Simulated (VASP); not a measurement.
Input of a VASP 6.6.1 run:

Contents of INCAR:

```
SYSTEM = Ba8Hf5Zr3O24
PREC = Accurate
ENCUT = 520
EDIFF = 1E-6
ISMEAR = -1
SIGMA = 0.05
LREAL = Auto
LASPH = .TRUE.
NELM = 80
ALGO = Normal
ISIF = 2
LWAVE = .FALSE.
LCHARG = .TRUE.
GGA = PS
LELF = .TRUE.
LVHAR = .TRUE.
ISYM = 0
NBANDS = 181
```

KPOINTS

```
Automatic mesh
0
Gamma
  1 1 1
  0.25 0.25 0.25
```

POSCAR

```
Ba8Hf5Zr3O24
1.0
    8.3314145761      0.0000000000      0.0000000000
    0.0000000000      8.3314145761      0.0000000000
    0.0000000000      0.0000000000      8.3314145761
Ba Hf Zr O
8 5 3 24
Direct
    0.9998850000      0.0002400000      0.0003850000
    0.9996640000      0.0003190000      0.4995750000
    0.9996680000      0.5000570000      0.0002930000
    0.9996540000      0.4998120000      0.4996400000
    0.4999360000      0.0001960000      0.0005680000
    0.4999830000      0.0001890000      0.4997660000
    0.5002710000      0.4998630000      0.0007250000
    0.5001020000      0.4998960000      0.4997860000
    0.2500570000      0.2500880000      0.2500840000
    0.2500000000      0.7500290000      0.2500090000
    0.7500120000      0.2500380000      0.2500390000
    0.7500480000      0.2499950000      0.7500200000
    0.7499950000      0.7501350000      0.2499650000
    0.2500790000      0.2500370000      0.7500290000
    0.2500690000      0.7499640000      0.7500060000
    0.7500590000      0.7501300000      0.7499830000
    0.2486170000      0.2495550000      0.0010280000
    0.2516950000      0.2502890000      0.4991570000
    0.2512690000      0.7501800000      0.0010380000
    0.2487400000      0.7496350000      0.4989110000
    0.7516130000      0.2493040000      0.0001320000
    0.7486310000      0.2501220000      0.4998630000
    0.7486340000      0.7502830000      0.0008070000
    0.7512540000      0.7494650000      0.4989410000
    0.9999140000      0.2489480000      0.2517770000
    0.9992730000      0.2510150000      0.7484940000
    0.9999150000      0.7507960000      0.2484200000
    0.0000130000      0.7486260000      0.7513890000
    0.5001410000      0.2509850000      0.2487240000
    0.5010680000      0.2486440000      0.7513590000
    0.4999400000      0.7489630000      0.2510030000
    0.5000710000      0.7511340000      0.7485950000
    0.2509760000      0.9999830000      0.2503610000
    0.2491280000      0.9999670000      0.7496650000
    0.2492170000      0.4999310000      0.2497860000
    0.2515710000      0.4998800000      0.7503160000
    0.7490330000      0.9999680000      0.2502430000
    0.7516190000      0.0008150000      0.7492470000
    0.7509880000      0.4998630000      0.2493570000
    0.7492770000      0.4990390000      0.7502670000
```

Potentials or basis: VASP PAW PBE potentials, release 64 (Ba_sv, Hf_pv, Zr_sv, O).

Command:

```bash
$ cat potpaw_PBE.64/Ba_sv/POTCAR potpaw_PBE.64/Hf_pv/POTCAR potpaw_PBE.64/Zr_sv/POTCAR potpaw_PBE.64/O/POTCAR > POTCAR
$ mpirun -np 1 vasp_std > vasp.out
```

(1) Estimate the pressure.

(2) Predict the band gap on the k mesh.

(3) What does it give for the largest force?

## Answers

(1) 0.2 GPa.

(2) 4.14 eV.

(3) 0.171 eV/Å.

Caveat: the PAW data sets were made with another functional, which shifts forces and pressure a little; spin-orbit coupling is left out, which moves the levels of the heavy elements; a shifted mesh leaves out Γ, where band edges can lie.

Cost: the PBEsol single point behind this (40 atoms in its input) took 19 min on one MPI rank of Intel Xeon Platinum 8259CL (Skylake/Cascade Lake). The host was shared with other jobs.
